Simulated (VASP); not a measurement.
Set up this calculation in VASP 6.6.1, as the native input.

* Task: single point
* Functional: BLYP
* Potentials or basis: VASP PAW PBE potentials, release 64 (Hg)
* Cutoff: 500 eV
* k mesh: 8 × 8 × 8
* Occupations: fermi-dirac, width 0.1 eV
* Spin: no spin polarisation
* Dipole correction: no
* Further INCAR settings: ALGO = Normal; EDIFF = 1e-06; NBANDS = 12

The structure of Hg lies in POSCAR:

```
Hg
1.0
    4.5592104161      0.0000000000      0.0000000000
    0.0000000000      4.5592104161      0.0000000000
    0.0000000000      0.0000000000      4.5592104161
Hg
1
Direct
    0.0000000000      0.0000000000      0.0000000000
```

These files were run (other wordings do the same):

INCAR

```
PREC     = Accurate       # precision mode
ENCUT    = 500            # plane-wave cutoff, eV
EDIFF    = 1E-6           # SCF threshold, eV
ISMEAR   = -1             # smearing method
SIGMA    = 0.1            # smearing width, eV
LREAL    = F              # projectors in reciprocal space
LASPH    = T              # aspherical terms in the spheres
NELM     = 120            # most SCF steps
ALGO     = Normal         # electronic algorithm
ISIF     = 2              # what is computed and relaxed
LWAVE    = F              # write WAVECAR
LCHARG   = T              # write CHGCAR
GGA      = B5             # functional
ALDAX    = 1.0          
AGGAX    = 1.0          
AGGAC    = 1.0          
ALDAC    = 0.0          
LELF     = T              # ELF
LVHAR    = T            
NBANDS   = 12             # bands
GGA_COMPAT= F
```

KPOINTS

```
regular mesh
0
Gamma
  8 8 8
```

Potentials or basis: VASP PAW PBE potentials, release 64 (Hg).

The run is started by

```sh
$ cat potpaw_PBE.64/Hg/POTCAR > POTCAR
$ mpirun -np 1 vasp_std > vasp.out
```

It gave:

```
Pressure               : 0.0 GPa
Band gap on the k mesh : 3.33 eV (least direct gap 4.40 eV)
```

Caveat: the PAW data sets were made with another functional, which shifts forces and pressure a little; spin-orbit coupling is left out, which moves the levels of the heavy elements.

Run time: 40 s on 1 thread of Intel Xeon 8481C, with other jobs on the host, peak memory 0.21 GiB.
